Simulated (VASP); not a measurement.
# V (Fd-3m) in VASP: a series of runs

Runs on V. Level: PBE. Tasks: single point.

Program: VASP 6.6.1. These are calculated values, not measurements. Logs are shortened: lines on timing, memory, paths and dates and some standing lists are left out, and cuts for length are marked.

### Step 1. The cell of the first run

Symmetry: Fd-3m, No. 227, cubic system. Conventional cell: a = 5.512 Å, b = 5.512 Å, c = 5.512 Å, α = 90.00°, β = 90.00°, γ = 90.00°. V (site symmetry -43m) has 4 V at 2.39 Å within 3.2 Å.

### Step 2. Single point, PBE, collinear spin, ferromagnetic start (volume scaled by 1.025)

Input file INCAR:

```
SYSTEM = V
PREC = Accurate
ENCUT = 520
EDIFF = 1E-7
ISMEAR = -1
SIGMA = 0.08
LREAL = .FALSE.
LASPH = .TRUE.
NELM = 150
ALGO = Normal
ISIF = 2
LWAVE = .FALSE.
LCHARG = .FALSE.
ISPIN = 2
MAGMOM = 1.5 1.5
LORBIT = 11
LMAXMIX = 4
GGA = PE
NBANDS = 24
```

Input file KPOINTS:

```
regular mesh
0
G
  10 10 10
  0 0 0
```

Input file POSCAR:

```
V
1.0
    0.0000000000      2.7560689890      2.7560689890
    2.7560689890      0.0000000000      2.7560689890
    2.7560689890      2.7560689890      0.0000000000
V
2
Direct
    0.0000000000      0.0000000000      0.0000000000
    0.2500000000      0.2500000000      0.2500000000
```

Potentials or basis: VASP PAW PBE potentials, release 64 (V_sv).

Command:

```console
cat potpaw_PBE.64/V_sv/POTCAR > POTCAR
mpirun -np 1 vasp_std > vasp.out
```

OUTCAR:

```text
SYSTEM = V
   PREC = Accurate
   ENCUT = 520
   EDIFF = 1E-7
   ISMEAR = -1
   LREAL = .FALSE.
   LASPH = .TRUE.
   NELM = 150
   ISIF = 2
   ISPIN = 2
   LORBIT = 11
   GGA = PE

 ion  position               nearest neighbor table
   1  0.000  0.000  0.000-   2 2.39   2 2.39   2 2.39   2 2.39
   2  0.250  0.250  0.250-   1 2.39   1 2.39   1 2.39   1 2.39

  LATTYP: Found a face centered cubic cell.
 ALAT       =     5.5121379780

  Lattice vectors:

 A1 = (   0.0000000000,   2.7560689890,   2.7560689890)
 A2 = (   2.7560689890,   0.0000000000,   2.7560689890)
 A3 = (   2.7560689890,   2.7560689890,   0.0000000000)

Analysis of symmetry for initial positions (statically):
=====================================================================
 Subroutine PRICEL returns:
 Original cell was already a primitive cell.

 Routine SETGRP: Setting up the symmetry group for a
 face centered cubic supercell.

 Subroutine GETGRP returns: Found 48 space group operations
 (whereof 24 operations were pure point group operations)
 out of a pool of 48 trial point group operations.

The static configuration has the point symmetry T_d .
 The point group associated with its full space group is O_h .

Analysis of symmetry for dynamics (positions and initial velocities):
=====================================================================
 Subroutine PRICEL returns:
 Original cell was already a primitive cell.

 Routine SETGRP: Setting up the symmetry group for a
 face centered cubic supercell.

 Subroutine GETGRP returns: Found 48 space group operations
 (whereof 24 operations were pure point group operations)
 out of a pool of 48 trial point group operations.

The dynamic configuration has the point symmetry T_d .
 The point group associated with its full space group is O_h .

Analysis of structural, dynamic, and magnetic symmetry:
=====================================================================
 Subroutine PRICEL returns:
 Original cell was already a primitive cell.

 Routine SETGRP: Setting up the symmetry group for a
 face centered cubic supercell.

 Subroutine GETGRP returns: Found 48 space group operations
 (whereof 24 operations were pure point group operations)
 out of a pool of 48 trial point group operations.

The overall configuration has the point symmetry T_d .
 The point group associated with its full space group is O_h .

 Subroutine INISYM returns: Found 48 space group operations
 (whereof 24 operations are pure point group operations),
 and found     1 'primitive' translations

----------------------------------------------------------------------------------------

                                     Primitive cell

  volume of cell :      41.8697

  direct lattice vectors                    reciprocal lattice vectors
     0.000000000  2.756068989  2.756068989    -0.181417810  0.181417810  0.181417810
     2.756068989  0.000000000  2.756068989     0.181417810 -0.181417810  0.181417810
     2.756068989  2.756068989  0.000000000     0.181417810  0.181417810 -0.181417810

  length of vectors
     3.897670143  3.897670143  3.897670143     0.314224864  0.314224864  0.314224864

  position of ions in fractional coordinates (direct lattice)
     0.000000000  0.000000000  0.000000000
     0.250000000  0.250000000  0.250000000

  ion indices of the primitive-cell ions
   primitive index   ion index
                 1           1
                 2           2

----------------------------------------------------------------------------------------

 KPOINTS: regular mesh

Automatic generation of k-mesh.
 Grid dimensions read from file:
 generate k-points for:   10   10   10

 Generating k-lattice:

  Cartesian coordinates                     Fractional coordinates (reciprocal lattice)
    -0.018141781  0.018141781  0.018141781     0.100000000  0.000000000  0.000000000
     0.018141781 -0.018141781  0.018141781     0.000000000  0.100000000  0.000000000
     0.018141781  0.018141781 -0.018141781     0.000000000  0.000000000  0.100000000

  Length of vectors
     0.031422486  0.031422486  0.031422486

  Shift w.r.t. Gamma in fractional coordinates (k-lattice)
     0.000000000  0.000000000  0.000000000

 Subroutine IBZKPT returns following result:
 ===========================================

 Found     47 irreducible k-points:

 Following reciprocal coordinates:
            Coordinates               Weight
  0.000000  0.000000  0.000000      1.000000
  0.100000  0.000000  0.000000      8.000000
  0.200000  0.000000  0.000000      8.000000
  0.300000  0.000000  0.000000      8.000000
  0.400000  0.000000  0.000000      8.000000
  0.500000  0.000000  0.000000      4.000000
[... 16 lines left out ...]
  0.300000  0.300000  0.000000      6.000000
  0.400000  0.300000  0.000000     24.000000
 [... further k-points ...]
   k-points           NKPTS =     47   k-points in BZ     NKDIM =     47   number of bands    NBANDS=     24
   number of dos      NEDOS =    301   number of ions     NIONS =      2
   total plane-waves  NPLWV =  27000
   dimension x,y,z NGX =    30 NGY =   30 NGZ =   30
   dimension x,y,z NGXF=    60 NGYF=   60 NGZF=   60
   ions per type =               2
   NGX,Y,Z   is equivalent  to a cutoff of  12.80, 12.80, 12.80 a.u.
   NGXF,Y,Z  is equivalent  to a cutoff of  25.59, 25.59, 25.59 a.u.
 SYSTEM =  V
   PREC   = accura    normal or accurate (medium, high low for compatibility)
   ISTART =      0    job   : 0-new  1-cont  2-samecut
   ICHARG =      2    charge: 1-file 2-atom 10-const
   ISPIN  =      2    spin polarized calculation?
   LNONCOLLINEAR =      F non collinear calculations
   LSORBIT =      F    spin-orbit coupling
   LASPH  =      T    aspherical Exc in radial PAW
   ENCUT  =  520.0 eV  38.22 Ry    6.18 a.u.   7.25  7.25  7.25*2*pi/ulx,y,z
   NELM   =    150;   NELMIN=  2; NELMDL= -5     # of ELM steps
   EDIFF  = 0.1E-06   stopping-criterion for ELM
   LREAL  =      F    real-space projection
   EDIFFG = 0.1E-05   stopping-criterion for IOM
   NSW    =      0    number of steps for IOM
   IBRION =     -1    ionic relax: 0-MD 1-quasi-New 2-CG
   NFREE  =      0    steps in history (QN), initial steepest desc. (CG)
   ISIF   =      2    stress and relaxation
   ISYM   =      2    0-nonsym 1-usesym 2-fastsym
   POTIM  = 0.5000    time-step for ionic-motion
   TEBEG  =    0.0;   TEEND  =   0.0 temperature during run
   PSTRESS=    0.0 pullay stress
   NELECT =      26.0000    total number of electrons
   NUPDOWN=      -1.0000    fix difference up-down
   EMIN   =  10.00;   EMAX   =-10.00  energy-range for DOS
   EFERMI =   0.00;   METHOD = LEGACY
   ISMEAR =    -1;   SIGMA  =   0.08  broadening in eV -4-tet -1-fermi 0-gaus
   EFERMI_NEDOS =   21; number of points for ismear=-14 and -15
   IALGO  =     38    algorithm
   IMIX   =      4    mixing-type and parameters
     AMIX     =   0.40;   BMIX     =  1.00
     AMIX_MAG =   1.60;   BMIX_MAG =  1.00
  volume/ion in A,a.u.               =      20.93       141.28
  Fermi-wavevector in a.u.,A,eV,Ry     =   1.396687  2.639356 26.541368  1.950736
  Thomas-Fermi vector in A             =   2.520017
   LORBIT       =     11    0 simple, 1 ext, 2 COOP (PROOUT), +10 PAW based schemes
   GGA     = PE    functional components
   LHFCALC =     F    Hartree Fock is set to
   AEXX    =    0.0000 exact exchange contribution
   IVDW    =     0    specifies the selected vdW correction
   LEPSILON=     F    determine dielectric tensor
   LRPA    =     F    only Hartree local field effects (RPA)
 spin polarized calculation
  energy-cutoff  :      520.00
  volume of cell :       41.87
 maximum number of plane-waves:      1158
 NGX is ok and might be reduce to    30
   NGX = 15   NGY = 15   NGZ = 15

 number of electron      25.9999982 magnetization       3.7916574

 Free energy of the ion-electron system (eV)
  ---------------------------------------------------
  ext. energy  EPLUGINS =         0.00000000
  ---------------------------------------------------
  free energy    TOTEN  =       -13.42388016 eV

  energy without entropy =      -13.36173819  energy(sigma->0) =      -13.39280917

 E-fermi :   5.2091     XC(G=0): -10.3390

 val. band max:        5.2009531731   @ k =   0.4000   0.4000   0.0000
 cond. band min:       5.2251696847   @ k =   0.4000   0.2000   0.0000
 fundamental gap:      0.0242165117
 Fermi energy:         5.2090778813

 spin component 1

 k-point     1 :       0.0000    0.0000    0.0000
  band No.  band energies     occupation
      1     -59.4686      1.00000
      2     -59.0515      1.00000
      3     -33.4818      1.00000
      4     -33.4818      1.00000
      5     -33.4818      1.00000
      6     -32.8483      1.00000
[... 16 lines left out ...]
     23      17.2233      0.00000
     24      17.2233      0.00000
[... 598 lines left out ...]
      2     -59.1687      1.00000
      3     -33.6053      1.00000
      4     -33.5993      1.00000
      5     -33.3173      1.00000
      6     -33.0245      1.00000
[... 16 lines left out ...]
     23      14.9032      0.00000
     24      15.8657      0.00000

 [... further k-points ...]

 spin component 2

 k-point     1 :       0.0000    0.0000    0.0000
  band No.  band energies     occupation
      1     -57.9612      1.00000
      2     -57.5555      1.00000
      3     -31.9717      1.00000
      4     -31.9717      1.00000
      5     -31.9717      1.00000
      6     -31.3672      1.00000
[... 16 lines left out ...]
     23      17.6609      0.00000
     24      18.2230      0.00000
[... 598 lines left out ...]
      2     -57.6694      1.00000
      3     -32.0974      1.00000
      4     -32.0912      1.00000
      5     -31.8159      1.00000
      6     -31.5361      1.00000
[... 16 lines left out ...]
     23      15.5631      0.00000
     24      16.6846      0.00000

 [... further k-points ...]
[... 5 lines left out ...]
  --------------------------------------------------------------------------------------
  -------------------------------------------------------------------------------------
  Total       -0.3105691     -0.3105691     -0.3105691     -0.0000000     -0.0000000      0.0000000
  in kB      -11.8841629    -11.8841629    -11.8841629     -0.0000000     -0.0000000      0.0000000
  external PRESSURE =     -11.8841629 kB  Pullay stress =       0.0000000 kB

 VOLUME and BASIS-vectors are now :
 -----------------------------------------------------------------------------
  energy-cutoff  :      520.00
  volume of cell :       41.87
      direct lattice vectors                 reciprocal lattice vectors
     0.000000000  2.756068989  2.756068989    -0.181417810  0.181417810  0.181417810
     2.756068989  0.000000000  2.756068989     0.181417810 -0.181417810  0.181417810
     2.756068989  2.756068989  0.000000000     0.181417810  0.181417810 -0.181417810

 POSITION                                       TOTAL-FORCE (eV/Angst)
 -----------------------------------------------------------------------------------
      0.00000      0.00000      0.00000        -0.000000     -0.000000      0.000000
      1.37803      1.37803      1.37803         0.000000      0.000000     -0.000000
 -----------------------------------------------------------------------------------
    total drift:                                0.000000     -0.000000      0.000000

  FREE ENERGIE OF THE ION-ELECTRON SYSTEM (eV)
  ---------------------------------------------------
  free  energy   TOTEN  =       -13.4238801608 eV

  energy  without entropy=      -13.3617381871  energy(sigma->0) =      -13.39280917

 total charge

# of ion       s       p       d       tot
------------------------------------------
    1        2.343   6.098   3.190  11.631
    2        2.343   6.098   3.190  11.631
--------------------------------------------------
tot          4.685  12.196   6.381  23.262

 magnetization (x)

# of ion       s       p       d       tot
------------------------------------------
    1        0.087   0.081   1.541   1.709
    2        0.087   0.081   1.541   1.709
--------------------------------------------------
tot          0.173   0.162   3.082   3.418
```

It took 47 s on 1 thread of Intel Xeon 6975P-C (Granite Rapids), shared host; peak memory 0.22 GiB.

Results:

| Property | Result |
| --- | --- |
| Free energy | -13.4239 eV |
| Pressure | -1.2 GPa |
| Net moment | 3.79 μB per cell |
| Site moments | V +1.71 μB |
| Valence electrons inside the program's atomic spheres | V 11.63 |

### Step 3. Single point, PBE, collinear spin, ferromagnetic start (volume scaled by 1.05)

Input file INCAR:

```
SYSTEM = V
PREC = Accurate ; ENCUT = 520
EDIFF = 1E-6 ; ISMEAR = -1
SIGMA = 0.08 ; LREAL = .FALSE.
LASPH = .TRUE. ; NELM = 150
ALGO = Normal ; ISIF = 2
LWAVE = .FALSE. ; LCHARG = .TRUE.
ISPIN = 2 ; MAGMOM = 1.5 1.5
LORBIT = 11 ; LMAXMIX = 4
GGA = PE ; LELF = .TRUE.
LVHAR = .TRUE. ; NBANDS = 24
```

Input file KPOINTS:

```
Automatic mesh
0
G
  10 10 10
  0 0 0
```

Input file POSCAR:

```
V
1.0
    0.0000000000      2.7782963117      2.7782963117
    2.7782963117      0.0000000000      2.7782963117
    2.7782963117      2.7782963117      0.0000000000
V
2
Direct
    0.0000000000      0.0000000000      0.0000000000
    0.2500000000      0.2500000000      0.2500000000
```

Potentials or basis: VASP PAW PBE potentials, release 64 (V_sv).

Command:

```console
cat potpaw_PBE.64/V_sv/POTCAR > POTCAR
mpirun -np 1 vasp_std > vasp.out
```

OUTCAR:

```text
SYSTEM = V
   PREC = Accurate
   ENCUT = 520
   EDIFF = 1E-6
   ISMEAR = -1
   LREAL = .FALSE.
   LASPH = .TRUE.
   NELM = 150
   ISIF = 2
   ISPIN = 2
   LORBIT = 11
   GGA = PE

 ion  position               nearest neighbor table
   1  0.000  0.000  0.000-   2 2.41   2 2.41   2 2.41   2 2.41
   2  0.250  0.250  0.250-   1 2.41   1 2.41   1 2.41   1 2.41

  LATTYP: Found a face centered cubic cell.
 ALAT       =     5.5565926234

  Lattice vectors:

 A1 = (   0.0000000000,   2.7782963117,   2.7782963117)
 A2 = (   2.7782963117,   0.0000000000,   2.7782963117)
 A3 = (   2.7782963117,   2.7782963117,   0.0000000000)

Analysis of symmetry for initial positions (statically):
=====================================================================
 Subroutine PRICEL returns:
 Original cell was already a primitive cell.

 Routine SETGRP: Setting up the symmetry group for a
 face centered cubic supercell.

 Subroutine GETGRP returns: Found 48 space group operations
 (whereof 24 operations were pure point group operations)
 out of a pool of 48 trial point group operations.

[... 839 lines left out ...]

 k-point     1 :       0.0000    0.0000    0.0000
  band No.  band energies     occupation
      1     -58.1721      1.00000
      2     -57.7990      1.00000
      3     -32.1754      1.00000
      4     -32.1754      1.00000
      5     -32.1754      1.00000
      6     -31.6083      1.00000
[... 637 lines left out ...]
     23      15.1766      0.00000
     24      16.2579      0.00000

 [... further k-points ...]
[... 5 lines left out ...]
  --------------------------------------------------------------------------------------
  -------------------------------------------------------------------------------------
  Total       -0.6656107     -0.6656107     -0.6656107      0.0000000      0.0000000      0.0000000
  in kB      -24.8636668    -24.8636668    -24.8636668      0.0000000      0.0000000      0.0000000
  external PRESSURE =     -24.8636668 kB  Pullay stress =       0.0000000 kB

 VOLUME and BASIS-vectors are now :
 -----------------------------------------------------------------------------
  energy-cutoff  :      520.00
  volume of cell :       42.89
      direct lattice vectors                 reciprocal lattice vectors
     0.000000000  2.778296312  2.778296312    -0.179966405  0.179966405  0.179966405
     2.778296312  0.000000000  2.778296312     0.179966405 -0.179966405  0.179966405
     2.778296312  2.778296312  0.000000000     0.179966405  0.179966405 -0.179966405

 POSITION                                       TOTAL-FORCE (eV/Angst)
 -----------------------------------------------------------------------------------
      0.00000      0.00000      0.00000        -0.000000     -0.000000     -0.000000
      1.38915      1.38915      1.38915         0.000000      0.000000      0.000000
 -----------------------------------------------------------------------------------
    total drift:                                0.000000      0.000000      0.000000

  FREE ENERGIE OF THE ION-ELECTRON SYSTEM (eV)
  ---------------------------------------------------
  free  energy   TOTEN  =       -13.4123912566 eV

  energy  without entropy=      -13.3500867031  energy(sigma->0) =      -13.38123898

 total charge

# of ion       s       p       d       tot
------------------------------------------
    1        2.340   6.095   3.169  11.604
    2        2.340   6.095   3.169  11.604
--------------------------------------------------
tot          4.680  12.190   6.338  23.208

 magnetization (x)

# of ion       s       p       d       tot
------------------------------------------
    1        0.083   0.079   1.553   1.716
    2        0.083   0.079   1.553   1.716
--------------------------------------------------
tot          0.166   0.159   3.106   3.432
```

OSZICAR:

```text
N       E                     dE             d eps       ncg     rms          rms(c)
DAV:   1     0.297767009690E+03    0.29777E+03   -0.14532E+04  4568   0.114E+03
DAV:   2    -0.686855714989E+01   -0.30464E+03   -0.29589E+03  4688   0.390E+02
DAV:   3    -0.141508945387E+02   -0.72823E+01   -0.72449E+01  5144   0.731E+01
DAV:   4    -0.141993137131E+02   -0.48419E-01   -0.48417E-01  4752   0.633E+00
DAV:   5    -0.142000374401E+02   -0.72373E-03   -0.72372E-03  5320   0.736E-01    0.144E+01
DAV:   6    -0.133397918162E+02    0.86025E+00   -0.58892E+00  4880   0.202E+01    0.343E+00
DAV:   7    -0.134035990378E+02   -0.63807E-01   -0.22154E-01  4656   0.414E+00    0.163E+00
DAV:   8    -0.134088192150E+02   -0.52202E-02   -0.16268E-02  4904   0.107E+00    0.999E-01
DAV:   9    -0.134111606047E+02   -0.23414E-02   -0.27206E-03  4800   0.440E-01    0.348E-01
DAV:  10    -0.134121956473E+02   -0.10350E-02   -0.75992E-04  4768   0.157E-01    0.974E-02
DAV:  11    -0.134123973983E+02   -0.20175E-03   -0.28313E-04  4752   0.781E-02    0.187E-02
DAV:  12    -0.134123928011E+02    0.45973E-05   -0.19247E-05  4800   0.341E-02    0.111E-02
DAV:  13    -0.134123912692E+02    0.15319E-05   -0.46971E-06  4552   0.166E-02    0.497E-03
DAV:  14    -0.134123912566E+02    0.12571E-07   -0.27065E-07  2584   0.527E-03
   1 F= -.13412391E+02 E0= -.13381239E+02  d E =-.623046E-01  mag=     3.8298
```

Wall time 49 s (1 thread of Intel Xeon 6975P-C (Granite Rapids), shared host); peak memory 0.22 GiB.

What came out:

```
Free energy                                           : -13.4124 eV
Pressure                                              : -2.5 GPa
Net moment                                            : 3.83 μB per cell
Site moments                                          : V +1.72 μB
Valence electrons inside the program's atomic spheres : V 11.60
```

Levels at points of the mesh, in eV from the Fermi level:
Spin up:
```csv
k point,band 11,band 12,band 13,band 14,band 15,band 16,band 17,band 18,band 19,band 20
"(0.00, 0.00, 0.00)",-1.53,-1.51,-1.51,-1.51,0.45,0.45,0.45,2.41,2.41,11.48
"(0.50, 0.00, 0.00)",-1.49,-1.49,-1.46,-1.46,-0.76,1.22,1.22,1.90,1.90,2.86
"(0.50, 0.50, 0.00)",-1.42,-1.42,-0.96,-0.96,0.40,0.40,2.06,2.06,3.13,3.13
```
Spin down:
```csv
k point,band 9,band 10,band 11,band 12,band 13,band 14
"(0.00, 0.00, 0.00)",-4.61,-0.42,-0.42,0.30,0.30,0.30
"(0.50, 0.00, 0.00)",-1.47,-1.09,-0.37,-0.37,0.31,0.31
"(0.50, 0.50, 0.00)",-1.46,-1.46,0.44,0.44,0.56,0.56
```
